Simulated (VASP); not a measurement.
# BaF2 (Fm-3m) in VASP: settings compared

Aim: see how the results for BaF2 move with the level of theory and the settings. Levels: LDA, r2SCAN. Tasks: single point.

Everything below comes from runs of VASP 6.6.1. Logs are shortened: lines on timing, memory, paths and dates and some standing lists are left out, and cuts for length are marked.

## (1) The cell of the first run

The structure is cubic, space group Fm-3m (No. 225). The conventional cell has a = 6.246 Å, b = 6.246 Å, c = 6.246 Å, α = 90.00°, β = 90.00°, γ = 90.00°. Within 3.6 Å of Ba (site symmetry m-3m) lie 8 F at 2.70 Å. Within 3.6 Å of F (site symmetry -43m) lie 4 Ba at 2.70 Å and 6 F at 3.12 Å.

## (2) Single point, LDA

INCAR

```
ALGO = Normal ; EDIFF = 1E-6
ENCUT = 1350 ; GGA = CA
GGA_COMPAT = False ; ISIF = 2
ISMEAR = 0 ; LASPH = True
LCHARG = False ; LREAL = False
LWAVE = False ; NBANDS = 19
NELM = 120 ; PREC = Accurate
SIGMA = 0.02
```

KPOINTS

```
k-points
0
Gamma
  6 6 6
```

POSCAR

```
BaF2
1.0
    0.0000000000      3.1230009549      3.1230009549
    3.1230009549      0.0000000000      3.1230009549
    3.1230009549      3.1230009549      0.0000000000
Ba F
1 2
Direct
    0.0000000000      0.0000000000      0.0000000000
    0.2500000000      0.2500000000      0.2500000000
    0.7500000000      0.7500000000      0.7500000000
```

Potentials or basis: VASP PAW LDA potentials, release 64 (Ba_sv, F_h).

Started as:

```bash
$ cat potpaw_LDA.64/Ba_sv/POTCAR potpaw_LDA.64/F_h/POTCAR > POTCAR
$ mpirun -np 1 vasp_std > vasp.out
```

OUTCAR:

```text
EDIFF = 1E-6
   ENCUT = 1350
   GGA = CA
   ISIF = 2
   ISMEAR = 0
   LASPH = True
   LREAL = False
   NELM = 120
   PREC = Accurate

 ion  position               nearest neighbor table
   1  0.000  0.000  0.000-   3 2.70   3 2.70   3 2.70   2 2.70   3 2.70   2 2.70   2 2.70   2 2.70

   2  0.250  0.250  0.250-   1 2.70   1 2.70   1 2.70   1 2.70
   3  0.750  0.750  0.750-   1 2.70   1 2.70   1 2.70   1 2.70

  LATTYP: Found a face centered cubic cell.
 ALAT       =     6.2460019098

  Lattice vectors:

 A1 = (   0.0000000000,   3.1230009549,   3.1230009549)
 A2 = (   3.1230009549,   0.0000000000,   3.1230009549)
 A3 = (   3.1230009549,   3.1230009549,   0.0000000000)

Analysis of symmetry for initial positions (statically):
=====================================================================
 Subroutine PRICEL returns:
 Original cell was already a primitive cell.

 Routine SETGRP: Setting up the symmetry group for a
 face centered cubic supercell.

 Subroutine GETGRP returns: Found 48 space group operations
 (whereof 48 operations were pure point group operations)
 out of a pool of 48 trial point group operations.

The static configuration has the point symmetry O_h .

Analysis of symmetry for dynamics (positions and initial velocities):
=====================================================================
 Subroutine PRICEL returns:
 Original cell was already a primitive cell.

 Routine SETGRP: Setting up the symmetry group for a
 face centered cubic supercell.

 Subroutine GETGRP returns: Found 48 space group operations
 (whereof 48 operations were pure point group operations)
 out of a pool of 48 trial point group operations.

The dynamic configuration has the point symmetry O_h .

 Subroutine INISYM returns: Found 48 space group operations
 (whereof 48 operations are pure point group operations),
 and found     1 'primitive' translations

----------------------------------------------------------------------------------------

                                     Primitive cell

  volume of cell :      60.9181

  direct lattice vectors                    reciprocal lattice vectors
     0.000000000  3.123000955  3.123000955    -0.160102417  0.160102417  0.160102417
     3.123000955  0.000000000  3.123000955     0.160102417 -0.160102417  0.160102417
     3.123000955  3.123000955  0.000000000     0.160102417  0.160102417 -0.160102417

[... 74 lines left out ...]
   ENCUT  = 1350.0 eV  99.22 Ry    9.96 a.u.  13.23 13.23 13.23*2*pi/ulx,y,z
   NELM   =    120;   NELMIN=  2; NELMDL= -5     # of ELM steps
   EDIFF  = 0.1E-05   stopping-criterion for ELM
   LREAL  =      F    real-space projection
   EDIFFG = 0.1E-04   stopping-criterion for IOM
   NSW    =      0    number of steps for IOM
   IBRION =     -1    ionic relax: 0-MD 1-quasi-New 2-CG
   NFREE  =      0    steps in history (QN), initial steepest desc. (CG)
   ISIF   =      2    stress and relaxation
   ISYM   =      2    0-nonsym 1-usesym 2-fastsym
   POTIM  = 0.5000    time-step for ionic-motion
   TEBEG  =    0.0;   TEEND  =   0.0 temperature during run
   PSTRESS=    0.0 pullay stress
   NELECT =      24.0000    total number of electrons
   NUPDOWN=      -1.0000    fix difference up-down
   EMIN   =  10.00;   EMAX   =-10.00  energy-range for DOS
   EFERMI =   0.00;   METHOD = LEGACY
   ISMEAR =     0;   SIGMA  =   0.02  broadening in eV -4-tet -1-fermi 0-gaus
   EFERMI_NEDOS =   21; number of points for ismear=-14 and -15
   IALGO  =     38    algorithm
   IMIX   =      4    mixing-type and parameters
     AMIX     =   0.40;   BMIX     =  1.00
     AMIX_MAG =   1.60;   BMIX_MAG =  1.00
  volume/ion in A,a.u.               =      20.31       137.03
  Fermi-wavevector in a.u.,A,eV,Ry     =   1.200134  2.267925 19.596770  1.440322
  Thomas-Fermi vector in A             =   2.335978
   LORBIT       =      0    0 simple, 1 ext, 2 COOP (PROOUT), +10 PAW based schemes
   GGA     = CA    functional components
   LHFCALC =     F    Hartree Fock is set to
   AEXX    =    0.0000 exact exchange contribution
   IVDW    =     0    specifies the selected vdW correction
   LEPSILON=     F    determine dielectric tensor
   LRPA    =     F    only Hartree local field effects (RPA)
 non-spin polarized calculation
 Gauss-broadening in eV      SIGMA  =   0.02
  energy-cutoff  :     1350.00
  volume of cell :       60.92
 maximum number of plane-waves:      6918
 NGX is ok and might be reduce to    54

 number of electron      23.9999998 magnetization

 Free energy of the ion-electron system (eV)
  ---------------------------------------------------
  ext. energy  EPLUGINS =         0.00000000
  ---------------------------------------------------
  free energy    TOTEN  =       -18.58028823 eV

  energy without entropy =      -18.58028823  energy(sigma->0) =      -18.58028823

 E-fermi :  -2.0786     XC(G=0):  -9.2312

 val. band max:       -2.2791046172   @ k =  -0.1667   0.1667   0.0000
 cond. band min:       4.0359945651   @ k =   0.0000   0.0000   0.0000
 fundamental gap:      6.3150991823
 Fermi energy:        -2.0786172452

 k-point     1 :       0.0000    0.0000    0.0000
  band No.  band energies     occupation
      1     -25.2377      2.00000
      2     -20.7287      2.00000
      3     -20.7248      2.00000
      4     -10.1338      2.00000
      5     -10.1338      2.00000
      6     -10.1338      2.00000
[... 329 lines left out ...]
      6     -10.1102      2.00000
[... 11 lines left out ...]
     18      11.7073      0.00000
     19      11.8568      0.00000

------------------------ aborting loop because EDIFF is reached ----------------------------------------

  FORCE on cell =-STRESS in cart. coord.  units (eV):
  Direction    XX          YY          ZZ          XY          YZ          ZX
  --------------------------------------------------------------------------------------
  -------------------------------------------------------------------------------------
  Total       -1.7704884     -1.7704884     -1.7704884      0.0000000      0.0000000     -0.0000000
  in kB      -46.5647550    -46.5647550    -46.5647550      0.0000000      0.0000000     -0.0000000
  external PRESSURE =     -46.5647550 kB  Pullay stress =       0.0000000 kB

 VOLUME and BASIS-vectors are now :
 -----------------------------------------------------------------------------
  energy-cutoff  :     1350.00
  volume of cell :       60.92
      direct lattice vectors                 reciprocal lattice vectors
     0.000000000  3.123000955  3.123000955    -0.160102417  0.160102417  0.160102417
     3.123000955  0.000000000  3.123000955     0.160102417 -0.160102417  0.160102417
     3.123000955  3.123000955  0.000000000     0.160102417  0.160102417 -0.160102417

 POSITION                                       TOTAL-FORCE (eV/Angst)
 -----------------------------------------------------------------------------------
      0.00000      0.00000      0.00000         0.000000      0.000000      0.000000
      1.56150      1.56150      1.56150        -0.000000     -0.000000      0.000000
      4.68450      4.68450      4.68450         0.000000     -0.000000     -0.000000
 -----------------------------------------------------------------------------------
    total drift:                                0.000000      0.000000      0.000000

  FREE ENERGIE OF THE ION-ELECTRON SYSTEM (eV)
  ---------------------------------------------------
  free  energy   TOTEN  =       -18.5802882308 eV

  energy  without entropy=      -18.5802882308  energy(sigma->0) =      -18.58028823
```

Wall time 71 s (1 thread of Intel Xeon Platinum 8259CL at 2.50GHz (Skylake/Cascade Lake), shared host); peak memory 0.35 GiB.

What came out:

- Free energy: -18.5803 eV
- Pressure: -4.7 GPa
- Band gap on the k mesh: 6.32 eV (least direct gap 6.38 eV)

Caveat: the cell stands under tension; spin-orbit coupling is left out, which moves the levels of the heavy elements.

## (3) Single point, r2SCAN

POSCAR is that of step 2.

INCAR.step1

```
  ALGO = Normal
  EDIFF = 1E-5
  ENCUT = 660
  GGA = PE
  GGA_COMPAT = F
  ISMEAR = 0
  LASPH = T
  LCHARG = F
  LREAL = F
  LWAVE = T
  NBANDS = 19
  NELM = 120
  PREC = Accurate
  SIGMA = 0.02
```

INCAR.step2

```
  ALGO = Normal
  EDIFF = 1E-6
  ENCUT = 660
  GGA_COMPAT = F
  ISIF = 2
  ISMEAR = 0
  ISTART = 1
  LASPH = T
  LCHARG = F
  LMIXTAU = T
  LREAL = F
  LWAVE = F
  METAGGA = R2SCAN
  NBANDS = 19
  NELM = 120
  PREC = Accurate
  SIGMA = 0.02
```

KPOINTS is that of step 2.

Potentials or basis: VASP PAW PBE potentials, release 64 (Ba_sv, F).

Started as:

```bash
$ cat potpaw_PBE.64/Ba_sv/POTCAR potpaw_PBE.64/F/POTCAR > POTCAR
$ cp INCAR.step1 INCAR
$ mpirun -np 1 vasp_std > vasp.out
$ cp INCAR.step2 INCAR
$ mpirun -np 1 vasp_std > vasp.out
```

OUTCAR:

```text
EDIFF = 1E-6
   ENCUT = 660
   ISIF = 2
   ISMEAR = 0
   ISTART = 1
   LASPH = T
   LREAL = F
   METAGGA = R2SCAN
   NELM = 120
   PREC = Accurate

 ion  position               nearest neighbor table
   1  0.000  0.000  0.000-   3 2.70   3 2.70   3 2.70   2 2.70   3 2.70   2 2.70   2 2.70   2 2.70

   2  0.250  0.250  0.250-   1 2.70   1 2.70   1 2.70   1 2.70
   3  0.750  0.750  0.750-   1 2.70   1 2.70   1 2.70   1 2.70

  LATTYP: Found a face centered cubic cell.
 ALAT       =     6.2460019098

  Lattice vectors:

 A1 = (   0.0000000000,   3.1230009549,   3.1230009549)
 A2 = (   3.1230009549,   0.0000000000,   3.1230009549)
 A3 = (   3.1230009549,   3.1230009549,   0.0000000000)

Analysis of symmetry for initial positions (statically):
=====================================================================
 Subroutine PRICEL returns:
 Original cell was already a primitive cell.

 Routine SETGRP: Setting up the symmetry group for a
 face centered cubic supercell.

 Subroutine GETGRP returns: Found 48 space group operations
 (whereof 48 operations were pure point group operations)
 out of a pool of 48 trial point group operations.

The static configuration has the point symmetry O_h .

Analysis of symmetry for dynamics (positions and initial velocities):
=====================================================================
 Subroutine PRICEL returns:
 Original cell was already a primitive cell.

 Routine SETGRP: Setting up the symmetry group for a
 face centered cubic supercell.

 Subroutine GETGRP returns: Found 48 space group operations
 (whereof 48 operations were pure point group operations)
 out of a pool of 48 trial point group operations.

The dynamic configuration has the point symmetry O_h .

 Subroutine INISYM returns: Found 48 space group operations
 (whereof 48 operations are pure point group operations),
 and found     1 'primitive' translations

----------------------------------------------------------------------------------------

                                     Primitive cell

  volume of cell :      60.9181

  direct lattice vectors                    reciprocal lattice vectors
     0.000000000  3.123000955  3.123000955    -0.160102417  0.160102417  0.160102417
     3.123000955  0.000000000  3.123000955     0.160102417 -0.160102417  0.160102417
     3.123000955  3.123000955  0.000000000     0.160102417  0.160102417 -0.160102417

  length of vectors
     4.416590306  4.416590306  4.416590306     0.277305520  0.277305520  0.277305520

  position of ions in fractional coordinates (direct lattice)
     0.000000000  0.000000000  0.000000000
     0.250000000  0.250000000  0.250000000
     0.750000000  0.750000000  0.750000000

  ion indices of the primitive-cell ions
   primitive index   ion index
                 1           1
                 2           2
                 3           3

----------------------------------------------------------------------------------------

 KPOINTS: k-points

Automatic generation of k-mesh.
 Grid dimensions read from file:
 generate k-points for:    6    6    6

 Generating k-lattice:

  Cartesian coordinates                     Fractional coordinates (reciprocal lattice)
    -0.026683736  0.026683736  0.026683736     0.166666667  0.000000000  0.000000000
     0.026683736 -0.026683736  0.026683736     0.000000000  0.166666667  0.000000000
     0.026683736  0.026683736 -0.026683736     0.000000000  0.000000000  0.166666667

  Length of vectors
     0.046217587  0.046217587  0.046217587

  Shift w.r.t. Gamma in fractional coordinates (k-lattice)
     0.000000000  0.000000000  0.000000000

 Subroutine IBZKPT returns following result:
 ===========================================

 Found     16 irreducible k-points:

 Following reciprocal coordinates:
            Coordinates               Weight
  0.000000  0.000000  0.000000      1.000000
  0.166667  0.000000  0.000000      8.000000
  0.333333  0.000000  0.000000      8.000000
  0.500000  0.000000  0.000000      4.000000
  0.166667  0.166667  0.000000      6.000000
  0.333333  0.166667  0.000000     24.000000
[... 8 lines left out ...]
 -0.333333  0.333333  0.166667     24.000000
 -0.333333  0.500000  0.166667     12.000000
   k-points           NKPTS =     16   k-points in BZ     NKDIM =     16   number of bands    NBANDS=     19
   number of dos      NEDOS =    301   number of ions     NIONS =      3
   total plane-waves  NPLWV =  64000
   dimension x,y,z NGX =    40 NGY =   40 NGZ =   40
   dimension x,y,z NGXF=    80 NGYF=   80 NGZF=   80
   ions per type =               1   2
   NGX,Y,Z   is equivalent  to a cutoff of  15.06, 15.06, 15.06 a.u.
   NGXF,Y,Z  is equivalent  to a cutoff of  30.11, 30.11, 30.11 a.u.
 SYSTEM =  unknown system
   PREC   = accura    normal or accurate (medium, high low for compatibility)
   ISTART =      1    job   : 0-new  1-cont  2-samecut
   ICHARG =      0    charge: 1-file 2-atom 10-const
   ISPIN  =      1    spin polarized calculation?
   LNONCOLLINEAR =      F non collinear calculations
   LSORBIT =      F    spin-orbit coupling
   LASPH  =      T    aspherical Exc in radial PAW
   ENCUT  =  660.0 eV  48.51 Ry    6.96 a.u.   9.25  9.25  9.25*2*pi/ulx,y,z
   NELM   =    120;   NELMIN=  2; NELMDL=  0     # of ELM steps
   EDIFF  = 0.1E-05   stopping-criterion for ELM
   LREAL  =      F    real-space projection
   EDIFFG = 0.1E-04   stopping-criterion for IOM
   NSW    =      0    number of steps for IOM
   IBRION =     -1    ionic relax: 0-MD 1-quasi-New 2-CG
   NFREE  =      0    steps in history (QN), initial steepest desc. (CG)
   ISIF   =      2    stress and relaxation
   ISYM   =      2    0-nonsym 1-usesym 2-fastsym
   POTIM  = 0.5000    time-step for ionic-motion
   TEBEG  =    0.0;   TEEND  =   0.0 temperature during run
   PSTRESS=    0.0 pullay stress
   NELECT =      24.0000    total number of electrons
   NUPDOWN=      -1.0000    fix difference up-down
   EMIN   =  10.00;   EMAX   =-10.00  energy-range for DOS
   EFERMI =   0.00;   METHOD = LEGACY
   ISMEAR =     0;   SIGMA  =   0.02  broadening in eV -4-tet -1-fermi 0-gaus
   EFERMI_NEDOS =   21; number of points for ismear=-14 and -15
   IALGO  =     38    algorithm
   IMIX   =      4    mixing-type and parameters
     AMIX     =   0.40;   BMIX     =  1.00
     AMIX_MAG =   1.60;   BMIX_MAG =  1.00
  volume/ion in A,a.u.               =      20.31       137.03
  Fermi-wavevector in a.u.,A,eV,Ry     =   1.200134  2.267925 19.596770  1.440322
  Thomas-Fermi vector in A             =   2.335978
   LORBIT       =      0    0 simple, 1 ext, 2 COOP (PROOUT), +10 PAW based schemes
   METAGGA = R2SCAN    functional components
   LHFCALC =     F    Hartree Fock is set to
   AEXX    =    0.0000 exact exchange contribution
   IVDW    =     0    specifies the selected vdW correction
   LEPSILON=     F    determine dielectric tensor
   LRPA    =     F    only Hartree local field effects (RPA)
 non-spin polarized calculation
 Gauss-broadening in eV      SIGMA  =   0.02
  energy-cutoff  :      660.00
  volume of cell :       60.92
 maximum number of plane-waves:      2397
 NGX is ok and might be reduce to    40

 number of electron      23.9999997 magnetization

 Free energy of the ion-electron system (eV)
  ---------------------------------------------------
  ext. energy  EPLUGINS =         0.00000000
  ---------------------------------------------------
  free energy    TOTEN  =       -45.07145286 eV

  energy without entropy =      -45.07145286  energy(sigma->0) =      -45.07145286

 E-fermi :  -2.5418     XC(G=0):  -9.1313

 val. band max:       -2.6915327032   @ k =  -0.1667   0.1667   0.0000
 cond. band min:       4.5601073006   @ k =   0.0000   0.0000   0.0000
 fundamental gap:      7.2516400038
 Fermi energy:        -2.5418031380

 k-point     1 :       0.0000    0.0000    0.0000
  band No.  band energies     occupation
      1     -26.3733      2.00000
      2     -22.7323      2.00000
      3     -22.6369      2.00000
      4     -10.7598      2.00000
      5     -10.7598      2.00000
      6     -10.7598      2.00000
[... 11 lines left out ...]
     18       9.4032      0.00000
     19      13.3475      0.00000
[... 309 lines left out ...]
 k-point    16 :      -0.3333    0.5000    0.1667
  band No.  band energies     occupation
      1     -26.0621      2.00000
      2     -22.9706      2.00000
      3     -22.8865      2.00000
      4     -11.1338      2.00000
      5     -10.9968      2.00000
      6     -10.7455      2.00000
[... 11 lines left out ...]
     18      12.4223      0.00000
     19      12.7442      0.00000

------------------------ aborting loop because EDIFF is reached ----------------------------------------

  FORCE on cell =-STRESS in cart. coord.  units (eV):
  Direction    XX          YY          ZZ          XY          YZ          ZX
  --------------------------------------------------------------------------------------
  -------------------------------------------------------------------------------------
  Total       -0.2428592     -0.2428592     -0.2428592      0.0000000      0.0000000     -0.0000000
  in kB       -6.3873214     -6.3873214     -6.3873214      0.0000000      0.0000000     -0.0000000
  external PRESSURE =      -6.3873214 kB  Pullay stress =       0.0000000 kB

 VOLUME and BASIS-vectors are now :
 -----------------------------------------------------------------------------
  energy-cutoff  :      660.00
  volume of cell :       60.92
      direct lattice vectors                 reciprocal lattice vectors
     0.000000000  3.123000955  3.123000955    -0.160102417  0.160102417  0.160102417
     3.123000955  0.000000000  3.123000955     0.160102417 -0.160102417  0.160102417
     3.123000955  3.123000955  0.000000000     0.160102417  0.160102417 -0.160102417

 POSITION                                       TOTAL-FORCE (eV/Angst)
 -----------------------------------------------------------------------------------
      0.00000      0.00000      0.00000        -0.000000     -0.000000     -0.000000
      1.56150      1.56150      1.56150         0.000000      0.000000      0.000000
      4.68450      4.68450      4.68450         0.000000     -0.000000     -0.000000
 -----------------------------------------------------------------------------------
    total drift:                                0.000000     -0.000000      0.000000

  FREE ENERGIE OF THE ION-ELECTRON SYSTEM (eV)
  ---------------------------------------------------
  free  energy   TOTEN  =       -45.0714528577 eV

  energy  without entropy=      -45.0714528577  energy(sigma->0) =      -45.07145286
```

Run time: 2.1 min. Hardware: 1 thread of AMD EPYC 7R13 (Zen 3), shared host; peak memory 0.23 GiB.

Results:

- Free energy: -45.0715 eV
- Pressure: -0.6 GPa
- Band gap on the k mesh: 7.25 eV (least direct gap 7.31 eV)

Levels at points of the mesh, in eV from the valence-band top:
```csv
k point,band 10,band 11,band 12,band 13,band 14,band 15
"(0.00, 0.00, 0.00)",-0.06,-0.06,-0.06,7.25,9.83,9.83
"(0.50, 0.00, 0.00)",-0.34,-0.15,-0.15,9.77,9.77,9.81
"(0.50, 0.50, 0.00)",-0.32,-0.32,-0.10,7.66,9.74,11.26
```

Caveat: the PAW data sets were made with another functional, which shifts forces and pressure a little; spin-orbit coupling is left out, which moves the levels of the heavy elements. A k mesh can miss the band edges.
